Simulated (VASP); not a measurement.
# MgO (Fm-3m) in VASP: single point with PBEsol

Aim: the single point of MgO with PBEsol.

Everything below comes from runs of VASP 6.6.1. Logs are shortened: lines on timing, memory, paths and dates and some standing lists are left out, and cuts for length are marked.

**What was measured.**

From “Electronic structure of alkaline earth and post-transition metal oxides”, 2009, arxiv:0908.1581, for a bulk crystal of MgO: band gap 7.83 eV.

The results are compared with them further down.

**1. The cell of the first run**

Symmetry: Fm-3m, No. 225, cubic system. Conventional cell: a = 4.214 Å, b = 4.214 Å, c = 4.214 Å, α = 90.00°, β = 90.00°, γ = 90.00°. Mg (site symmetry m-3m) has 6 O at 2.11 Å within 2.8 Å. O (site symmetry m-3m) has 6 Mg at 2.11 Å within 2.8 Å.

**2. Single point, PBEsol**

INCAR reads:

```
SYSTEM = MgO
ALGO = Normal
EDIFF = 1E-6
ENCUT = 600
GGA = PS
GGA_COMPAT = .False.
ISIF = 2
ISMEAR = 0
LASPH = .True.
LCHARG = .True.
LELF = .True.
LREAL = .False.
LVHAR = .True.
LWAVE = .False.
NBANDS = 11
NELM = 120
PREC = Accurate
SIGMA = 0.02
```

KPOINTS reads:

```
k-points
0
Gamma
  10 10 10
  0 0 0
```

POSCAR reads:

```
MgO
1.0
    0.0000000000      2.1070840251      2.1070840251
    2.1070840251      0.0000000000      2.1070840251
    2.1070840251      2.1070840251      0.0000000000
Mg O
1 1
Direct
    0.0000000000      0.0000000000      0.0000000000
    0.5000000000      0.5000000000      0.5000000000
```

Potentials or basis: VASP PAW PBE potentials, release 64 (Mg, O).

Started as:

```sh
> cat potpaw_PBE.64/Mg/POTCAR potpaw_PBE.64/O/POTCAR > POTCAR
> mpirun -np 1 vasp_std > vasp.out
```

OUTCAR:

```text
SYSTEM = MgO
   EDIFF = 1E-6
   ENCUT = 600
   GGA = PS
   ISIF = 2
   ISMEAR = 0
   LASPH = .True.
   LREAL = .False.
   NELM = 120
   PREC = Accurate

 ion  position               nearest neighbor table
   1  0.000  0.000  0.000-   2 2.11   2 2.11   2 2.11   2 2.11   2 2.11   2 2.11
   2  0.500  0.500  0.500-   1 2.11   1 2.11   1 2.11   1 2.11   1 2.11   1 2.11

  LATTYP: Found a face centered cubic cell.
 ALAT       =     4.2141680502

  Lattice vectors:

 A1 = (   0.0000000000,   2.1070840251,   2.1070840251)
 A2 = (   2.1070840251,   0.0000000000,   2.1070840251)
 A3 = (   2.1070840251,   2.1070840251,   0.0000000000)

Analysis of symmetry for initial positions (statically):
=====================================================================
 Subroutine PRICEL returns:
 Original cell was already a primitive cell.

 Routine SETGRP: Setting up the symmetry group for a
 face centered cubic supercell.

 Subroutine GETGRP returns: Found 48 space group operations
 (whereof 48 operations were pure point group operations)
 out of a pool of 48 trial point group operations.

The static configuration has the point symmetry O_h .

Analysis of symmetry for dynamics (positions and initial velocities):
=====================================================================
 Subroutine PRICEL returns:
 Original cell was already a primitive cell.

 Routine SETGRP: Setting up the symmetry group for a
 face centered cubic supercell.

 Subroutine GETGRP returns: Found 48 space group operations
 (whereof 48 operations were pure point group operations)
 out of a pool of 48 trial point group operations.

The dynamic configuration has the point symmetry O_h .

 Subroutine INISYM returns: Found 48 space group operations
 (whereof 48 operations are pure point group operations),
 and found     1 'primitive' translations

----------------------------------------------------------------------------------------

                                     Primitive cell

  volume of cell :      18.7101

  direct lattice vectors                    reciprocal lattice vectors
     0.000000000  2.107084025  2.107084025    -0.237294761  0.237294761  0.237294761
     2.107084025  0.000000000  2.107084025     0.237294761 -0.237294761  0.237294761
     2.107084025  2.107084025  0.000000000     0.237294761  0.237294761 -0.237294761

  length of vectors
     2.979866805  2.979866805  2.979866805     0.411006582  0.411006582  0.411006582

  position of ions in fractional coordinates (direct lattice)
     0.000000000  0.000000000  0.000000000
     0.500000000  0.500000000  0.500000000

  ion indices of the primitive-cell ions
   primitive index   ion index
                 1           1
                 2           2

----------------------------------------------------------------------------------------

 KPOINTS: k-points

Automatic generation of k-mesh.
 Grid dimensions read from file:
 generate k-points for:   10   10   10

 Generating k-lattice:

  Cartesian coordinates                     Fractional coordinates (reciprocal lattice)
    -0.023729476  0.023729476  0.023729476     0.100000000  0.000000000  0.000000000
     0.023729476 -0.023729476  0.023729476     0.000000000  0.100000000  0.000000000
     0.023729476  0.023729476 -0.023729476     0.000000000  0.000000000  0.100000000

  Length of vectors
     0.041100658  0.041100658  0.041100658

  Shift w.r.t. Gamma in fractional coordinates (k-lattice)
     0.000000000  0.000000000  0.000000000

 Subroutine IBZKPT returns following result:
 ===========================================

 Found     47 irreducible k-points:

 Following reciprocal coordinates:
            Coordinates               Weight
  0.000000  0.000000  0.000000      1.000000
  0.100000  0.000000  0.000000      8.000000
  0.200000  0.000000  0.000000      8.000000
  0.300000  0.000000  0.000000      8.000000
  0.400000  0.000000  0.000000      8.000000
  0.500000  0.000000  0.000000      4.000000
[... 16 lines left out ...]
  0.300000  0.300000  0.000000      6.000000
  0.400000  0.300000  0.000000     24.000000
 [... further k-points ...]
   k-points           NKPTS =     47   k-points in BZ     NKDIM =     47   number of bands    NBANDS=     11
   number of dos      NEDOS =    301   number of ions     NIONS =      2
   total plane-waves  NPLWV =  13824
   dimension x,y,z NGX =    24 NGY =   24 NGZ =   24
   dimension x,y,z NGXF=    48 NGYF=   48 NGZF=   48
   ions per type =               1   1
   NGX,Y,Z   is equivalent  to a cutoff of  13.39, 13.39, 13.39 a.u.
   NGXF,Y,Z  is equivalent  to a cutoff of  26.78, 26.78, 26.78 a.u.
 SYSTEM =  MgO
   PREC   = accura    normal or accurate (medium, high low for compatibility)
   ISTART =      0    job   : 0-new  1-cont  2-samecut
   ICHARG =      2    charge: 1-file 2-atom 10-const
   ISPIN  =      1    spin polarized calculation?
   LNONCOLLINEAR =      F non collinear calculations
   LSORBIT =      F    spin-orbit coupling
   LASPH  =      T    aspherical Exc in radial PAW
   ENCUT  =  600.0 eV  44.10 Ry    6.64 a.u.   5.95  5.95  5.95*2*pi/ulx,y,z
   NELM   =    120;   NELMIN=  2; NELMDL= -5     # of ELM steps
   EDIFF  = 0.1E-05   stopping-criterion for ELM
   LREAL  =      F    real-space projection
   EDIFFG = 0.1E-04   stopping-criterion for IOM
   NSW    =      0    number of steps for IOM
   IBRION =     -1    ionic relax: 0-MD 1-quasi-New 2-CG
   NFREE  =      0    steps in history (QN), initial steepest desc. (CG)
   ISIF   =      2    stress and relaxation
   ISYM   =      2    0-nonsym 1-usesym 2-fastsym
   POTIM  = 0.5000    time-step for ionic-motion
   TEBEG  =    0.0;   TEEND  =   0.0 temperature during run
   PSTRESS=    0.0 pullay stress
   NELECT =       8.0000    total number of electrons
   NUPDOWN=      -1.0000    fix difference up-down
   EMIN   =  10.00;   EMAX   =-10.00  energy-range for DOS
   EFERMI =   0.00;   METHOD = LEGACY
   ISMEAR =     0;   SIGMA  =   0.02  broadening in eV -4-tet -1-fermi 0-gaus
   EFERMI_NEDOS =   21; number of points for ismear=-14 and -15
   IALGO  =     38    algorithm
   IMIX   =      4    mixing-type and parameters
     AMIX     =   0.40;   BMIX     =  1.00
     AMIX_MAG =   1.60;   BMIX_MAG =  1.00
  volume/ion in A,a.u.               =       9.36        63.13
  Fermi-wavevector in a.u.,A,eV,Ry     =   1.233331  2.330658 20.695894  1.521105
  Thomas-Fermi vector in A             =   2.368066
   LORBIT       =      0    0 simple, 1 ext, 2 COOP (PROOUT), +10 PAW based schemes
   GGA     = PS    functional components
   LHFCALC =     F    Hartree Fock is set to
   AEXX    =    0.0000 exact exchange contribution
   IVDW    =     0    specifies the selected vdW correction
   LEPSILON=     F    determine dielectric tensor
   LRPA    =     F    only Hartree local field effects (RPA)
 non-spin polarized calculation
 Gauss-broadening in eV      SIGMA  =   0.02
  energy-cutoff  :      600.00
  volume of cell :       18.71
 maximum number of plane-waves:       636
   NGX = 11   NGY = 11   NGZ = 11

 number of electron       8.0000005 magnetization

 Free energy of the ion-electron system (eV)
  ---------------------------------------------------
  ext. energy  EPLUGINS =         0.00000000
  ---------------------------------------------------
  free energy    TOTEN  =       -12.51544638 eV

  energy without entropy =      -12.51544638  energy(sigma->0) =      -12.51544638

 E-fermi :   3.1472     XC(G=0): -11.3027

 val. band max:        3.0542568318   @ k =   0.0000   0.0000   0.0000
 cond. band min:       7.6753695267   @ k =   0.0000   0.0000   0.0000
 fundamental gap:      4.6211126949
 Fermi energy:         3.1472392428

 k-point     1 :       0.0000    0.0000    0.0000
  band No.  band energies     occupation
      1     -14.1430      2.00000
      2       3.0543      2.00000
      3       3.0543      2.00000
      4       3.0543      2.00000
      5       7.6754      0.00000
      6      18.6801      0.00000
      7      18.6801      0.00000
      8      18.6801      0.00000
      9      22.5182      0.00000
     10      24.4005      0.00000
     11      24.4005      0.00000

 k-point     2 :       0.1000    0.0000    0.0000
  band No.  band energies     occupation
      1     -14.0357      2.00000
      2       2.3910      2.00000
      3       2.9857      2.00000
      4       2.9857      2.00000
      5       8.3098      0.00000
      6      17.4188      0.00000
      7      18.9210      0.00000
      8      18.9210      0.00000
      9      23.6737      0.00000
     10      23.6737      0.00000
     11      24.1955      0.00000

 k-point     3 :       0.2000    0.0000    0.0000
  band No.  band energies     occupation
      1     -13.7401      2.00000
      2       1.0545      2.00000
      3       2.8122      2.00000
      4       2.8122      2.00000
      5       9.5027      0.00000
      6      15.9115      0.00000
      7      19.4101      0.00000
      8      19.4101      0.00000
      9      22.9781      0.00000
     10      22.9781      0.00000
     11      25.1528      0.00000

 k-point     4 :       0.3000    0.0000    0.0000
  band No.  band energies     occupation
      1     -13.3402      2.00000
      2      -0.2805      2.00000
      3       2.6086      2.00000
      4       2.6086      2.00000
      5      10.4174      0.00000
      6      15.2483      0.00000
      7      19.5374      0.00000
      8      19.5374      0.00000
      9      23.4098      0.00000
     10      23.4098      0.00000
     11      24.5557      0.00000

 k-point     5 :       0.4000    0.0000    0.0000
  band No.  band energies     occupation
      1     -12.9809      2.00000
      2      -1.2571      2.00000
      3       2.4514      2.00000
      4       2.4514      2.00000
      5      10.7497      0.00000
      6      15.3639      0.00000
      7      19.3291      0.00000
      8      19.3291      0.00000
      9      23.9999      0.00000
     10      24.6492      0.00000
     11      24.6492      0.00000
[... 211 lines left out ...]
 k-point    21 :      -0.3000    0.2000    0.0000
  band No.  band energies     occupation
      1     -12.9010      2.00000
      2      -0.6613      2.00000
      3       1.2194      2.00000
      4       2.3932      2.00000
      5      12.1913      0.00000
      6      14.8297      0.00000
      7      17.1212      0.00000
      8      20.2449      0.00000
      9      23.1528      0.00000
     10      23.9658      0.00000
     11      27.9714      0.00000

 k-point    22 :      -0.2000    0.2000    0.0000
  band No.  band energies     occupation
      1     -13.2213      2.00000
      2      -0.0808      2.00000
      3       1.6964      2.00000
      4       2.6050      2.00000
      5      11.3887      0.00000
      6      14.7847      0.00000
      7      18.0331      0.00000
      8      20.7076      0.00000
      9      21.3559      0.00000
     10      24.2476      0.00000
     11      27.7241      0.00000

 k-point    23 :       0.3000    0.3000    0.0000
  band No.  band energies     occupation
      1     -13.1339      2.00000
      2      -0.1379      2.00000
      3       2.1053      2.00000
      4       2.1053      2.00000
      5      11.8064      0.00000
      6      13.2895      0.00000
      7      17.3467      0.00000
      8      20.8340      0.00000
      9      20.8340      0.00000
     10      27.0624      0.00000
     11      30.3134      0.00000

 k-point    24 :       0.4000    0.3000    0.0000
  band No.  band energies     occupation
      1     -12.8810      2.00000
      2      -0.5678      2.00000
      3       1.7334      2.00000
      4       1.9567      2.00000
      5      12.5076      0.00000
      6      13.0561      0.00000
      7      16.5189      0.00000
      8      21.0797      0.00000
      9      21.2839      0.00000
     10      27.7995      0.00000
     11      29.9161      0.00000

 [... further k-points ...]

------------------------ aborting loop because EDIFF is reached ----------------------------------------

  FORCE on cell =-STRESS in cart. coord.  units (eV):
  Direction    XX          YY          ZZ          XY          YZ          ZX
  --------------------------------------------------------------------------------------
  -------------------------------------------------------------------------------------
  Total       -0.0851916     -0.0851916     -0.0851916      0.0000000      0.0000000      0.0000000
  in kB       -7.2951085     -7.2951085     -7.2951085      0.0000000      0.0000000      0.0000000
  external PRESSURE =      -7.2951085 kB  Pullay stress =       0.0000000 kB

 VOLUME and BASIS-vectors are now :
 -----------------------------------------------------------------------------
  energy-cutoff  :      600.00
  volume of cell :       18.71
      direct lattice vectors                 reciprocal lattice vectors
     0.000000000  2.107084025  2.107084025    -0.237294761  0.237294761  0.237294761
     2.107084025  0.000000000  2.107084025     0.237294761 -0.237294761  0.237294761
     2.107084025  2.107084025  0.000000000     0.237294761  0.237294761 -0.237294761

 POSITION                                       TOTAL-FORCE (eV/Angst)
 -----------------------------------------------------------------------------------
      0.00000      0.00000      0.00000        -0.000000     -0.000000      0.000000
      2.10708      2.10708      2.10708         0.000000      0.000000     -0.000000
 -----------------------------------------------------------------------------------
    total drift:                               -0.000000     -0.000000      0.000000

  FREE ENERGIE OF THE ION-ELECTRON SYSTEM (eV)
  ---------------------------------------------------
  free  energy   TOTEN  =       -12.5154463815 eV

  energy  without entropy=      -12.5154463815  energy(sigma->0) =      -12.51544638
```

Run time: 8.9 s. Hardware: 1 thread of Intel Xeon 8481C, shared host; peak memory 0.14 GiB.

Results:

```
Free energy            : -12.5154 eV
Pressure               : -0.7 GPa
Band gap on the k mesh : 4.62 eV
```

Levels at points of the mesh, in eV from the valence-band top:
```csv
k point,band 1,band 2,band 3,band 4,band 5,band 6,band 7,band 8,band 9
"(0.00, 0.00, 0.00)",-17.20,0.00,0.00,0.00,4.62,15.63,15.63,15.63,19.46
"(0.50, 0.00, 0.00)",-15.89,-4.67,-0.66,-0.66,7.74,12.49,16.16,16.16,20.74
"(0.50, 0.50, 0.00)",-15.62,-4.14,-1.36,-1.36,8.92,9.86,12.96,18.82,18.82
```

Caveat: the PAW data sets were made with another functional, which shifts forces and pressure a little.

**3. Comparison with measurements**

Step 2. Measured gap of MgO: 7.83 eV (quoted in “Electronic structure of alkaline earth and post-transition metal oxides”, 2009, arxiv:0908.1581). This calculation gives 4.62 eV (-3.21 eV). The value is that of PBEsol, without temperature or zero-point motion. Semilocal functionals fall short of measured gaps as a rule.
